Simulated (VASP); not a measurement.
Input of a VASP 6.6.1 run:

The input INCAR:

```
PREC = Accurate
ENCUT = 600
EDIFF = 1E-6
ISMEAR = 0
SIGMA = 0.15
LREAL = False
LASPH = True
NELM = 120
ALGO = Normal
ISIF = 2
LWAVE = False
LCHARG = False
GGA = PS
NBANDS = 14
GGA_COMPAT = False
```

KPOINTS

```
Automatic mesh
0
Gamma
  16 16 16
```

The input POSCAR:

```
AlCu
1.0
    2.9559960808      0.0000000000      0.0000000000
    0.0000000000      2.9559960808      0.0000000000
    0.0000000000      0.0000000000      2.9559960808
Al Cu
1 1
Direct
   -0.0389039758     -0.0259472604      0.0000000000
    0.5165185711      0.5110171687      0.5000000000
```

Potentials or basis: VASP PAW PBE potentials, release 64 (Al, Cu).

Command:

```sh
$ cat potpaw_PBE.64/Al/POTCAR potpaw_PBE.64/Cu/POTCAR > POTCAR
$ mpirun -np 1 vasp_std > vasp.out
```

Question: Predict the band gap on the k mesh.

Answer: Zero (bands 7 and 8 overlap by 4.82 eV).

Question: Predict the pressure.

Answer: 2.6 GPa.

Question: Predict the largest force.

Answer: 0.939 eV/Å.

Forces in eV/Å, atoms in the order of the input:
```
Al   0.769  0.540  0.000
Cu  -0.769 -0.540  0.000
```

Caveat: the cell differs from its parent crystal (atoms displaced along several vibrational modes); the PAW data sets were made with another functional, which shifts forces and pressure a little.

Timing: the PBEsol single point behind this (2 atoms in its input) took 6.7 min on one MPI rank of virtual AMD Turin. The host was shared with other jobs.
